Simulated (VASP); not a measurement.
SiC, 2 atoms in the cell. The structure is cubic, space group Fm-3m (No. 225). The conventional cell has a = 3.886 Å, b = 3.886 Å, c = 3.886 Å, α = 90.00°, β = 90.00°, γ = 90.00°. Within 2.6 Å of C (site symmetry m-3m) lie 6 Si at 1.94 Å. Si (site symmetry m-3m) has 6 C at 1.94 Å within 2.6 Å. 

| Item | Value |
| --- | --- |
| Program | VASP 6.6.1 |
| Task | single point |
| Functional | LDA |
| Potentials or basis | VASP PAW LDA potentials, release 64 (C, Si) |
| Cutoff | 600 eV |
| k mesh | 16 × 16 × 16 |
| Occupations | gaussian, width 0.1 eV |
| Spin | no spin polarisation |
| Dipole correction | no |
| Further INCAR settings | ALGO = Normal; EDIFF = 1e-06; NBANDS = 11 |

Potentials or basis: VASP PAW LDA potentials, release 64 (C, Si).

The run is started by

```bash
$ cat potpaw_LDA.64/C/POTCAR potpaw_LDA.64/Si/POTCAR > POTCAR
$ mpirun -np 1 vasp_std > vasp.out
```

Hardware: 1 thread of Intel(R) Xeon(R) Platinum 8259CL CPU @ 2.50GHz (Skylake/Cascade Lake), with other jobs on the host.

Q: How long does it take, and how much memory?

A: Wall time 14 s on 1 thread of Intel(R) Xeon(R) Platinum 8259CL CPU @ 2.50GHz (Skylake/Cascade Lake) (shared host), peak memory 0.14 GiB. Counts: scf iterations 11, k points 145.
